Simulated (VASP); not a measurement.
Set up this calculation in VASP 6.6.1, as the native input.

```
Task                    : single point
Functional              : PBEsol
Potentials or basis     : VASP PAW PBE potentials, release 64 (B, N)
Cutoff                  : 520 eV
k mesh                  : 12 × 12 × 1
Occupations             : fermi-dirac, width 0.05 eV
Spin                    : no spin polarisation
Dipole correction       : yes
k mesh for the DOS      : 18 × 18 × 1
Occupations for the DOS : tetrahedron
Further INCAR settings  : ALGO = Normal; EDIFF = 1e-06; NBANDS = 26
```

BN, a slab with vacuum:

```
CELL_PARAMETERS angstrom
2.50399 0.00000 0.00000
-1.25200 2.16852 0.00000
0.00000 0.00000 24.99180
ATOMIC_POSITIONS crystal
B 0.66667 0.33333 0.30010
B 0.33333 0.66667 0.43337
B 0.66667 0.33333 0.56663
B 0.33333 0.66667 0.69990
N 0.33333 0.66667 0.30010
N 0.66667 0.33333 0.43337
N 0.33333 0.66667 0.56663
N 0.66667 0.33333 0.69990
```

One way to write it, as run:

POSCAR

```
BN
1.0
    2.5039917043      0.0000000000      0.0000000000
   -1.2519958521      2.1685204268      0.0000000000
    0.0000000000      0.0000000000     24.9918000000
B N
4 4
Direct
    0.6666666667      0.3333333334      0.3000984323
    0.3333333333      0.6666666666      0.4333661441
    0.6666666667      0.3333333334      0.5666338559
    0.3333333333      0.6666666666      0.6999015677
    0.3333333333      0.6666666666      0.3000984323
    0.6666666667      0.3333333334      0.4333661441
    0.3333333333      0.6666666666      0.5666338559
    0.6666666667      0.3333333334      0.6999015677
```

INCAR.step1

```
  ALGO = Normal
  DIPOL = 0.5 0.5 0.500
  EDIFF = 1E-6
  ENCUT = 520
  GGA = PS
  IDIPOL = 3
  ISIF = 2
  ISMEAR = -1
  LASPH = T
  LCHARG = T
  LDIPOL = T
  LREAL = F
  LWAVE = F
  NBANDS = 26
  NELM = 100
  PREC = Accurate
  SIGMA = 0.05
```

KPOINTS.step1

```
k-points
0
Gamma
  12 12 1
```

INCAR.step2

```
  ALGO = Normal
  DIPOL = 0.5 0.5 0.500
  EDIFF = 1E-6
  ENCUT = 520
  GGA = PS
  ICHARG = 11
  IDIPOL = 3
  ISIF = 2
  ISMEAR = -5
  LASPH = T
  LCHARG = F
  LDIPOL = T
  LORBIT = 11
  LREAL = F
  LWAVE = F
  NBANDS = 26
  NEDOS = 1001
  NELM = 100
  PREC = Accurate
  SIGMA = 0.05
```

KPOINTS.step2

```
k-points
0
Gamma
  18 18 1
```

Potentials or basis: VASP PAW PBE potentials, release 64 (B, N).

The run is started by

```sh
$ cat potpaw_PBE.64/B/POTCAR potpaw_PBE.64/N/POTCAR > POTCAR
$ cp INCAR.step1 INCAR
$ cp KPOINTS.step1 KPOINTS
$ mpirun -np 1 vasp_std > vasp.out
$ cp INCAR.step2 INCAR
$ cp KPOINTS.step2 KPOINTS
$ mpirun -np 1 vasp_std > vasp.out
```

It gave:

* Valence electrons inside the program's atomic spheres: B 2.17; N 4.01

Wall time 98 s on 1 thread of Intel(R) Xeon(R) 6975P-C (Granite Rapids) (shared host), peak memory 0.3 GiB.
